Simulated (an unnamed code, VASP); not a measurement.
# ZrIn2F6 in VASP and in the unnamed code

```
CELL_PARAMETERS angstrom
5.55254 0.00000 0.00000
0.00000 5.55254 0.00000
0.00000 0.00000 3.92624
ATOMIC_POSITIONS crystal
Zr 0.00000 0.00000 0.00000
In 0.50000 0.00000 0.50000
In 0.00000 0.50000 0.50000
F 0.24475 0.75525 0.00000
F 0.24475 0.24475 0.00000
F 0.00000 0.00000 0.50000
F 0.75525 0.24475 0.00000
F 0.75525 0.75525 0.00000
F 0.50000 0.50000 0.50000
```

Alike in both runs: task relaxation of cell and atoms; functional PBE; k mesh 4 × 4 × 4; occupations gaussian, width 0.1 eV; no spin polarisation.

|  | VASP | unnamed code |
| --- | --- | --- |
| version | VASP 6.6.1 | unnamed code |
| potentials or method | VASP PAW PBE potentials, release 64 (Zr_sv, In_d, F), cutoff 600 eV | scalar-relativistic, plane waves, PAW |
| valence electrons in the cell | 80 | 80 |

|  | VASP | unnamed code | unnamed code less VASP |
| --- | --- | --- | --- |
| gap on the k mesh at the Fermi level, each at its own relaxed structure (eV) | 1.13 | 1.14 | +0.008 |
| relaxed volume (Å³/atom) | 18.76 | 19.20 | +0.439 |
| relaxed length of the cell vector where the two differ most in proportion (Å) | 6.172 | 6.234 | +0.0621 |

Noted on VASP's run: the volume moved by over 15 %.

Time and hardware:

|  | VASP | unnamed code |
| --- | --- | --- |
| wall time | not given | 287 s |
| run on | 1 core | 1 thread |
| processor | virtual AMD Turin | Intel Xeon at 2.5 GHz (Skylake/Cascade Lake) |
| launch command | `mpirun -np 1 vasp_std > vasp.out` | `dft run input.yaml --threads 1 --pin off --max-ram 2560MiB --backend cpu --events-out ev --progress --plain --runs-dir out` |

Each time is that of a single run on a host shared with other jobs, which can slow it. The unnamed code's time covers its whole relaxation, of 14 steps. The unnamed code was a development build. These times show the scale of the cost.
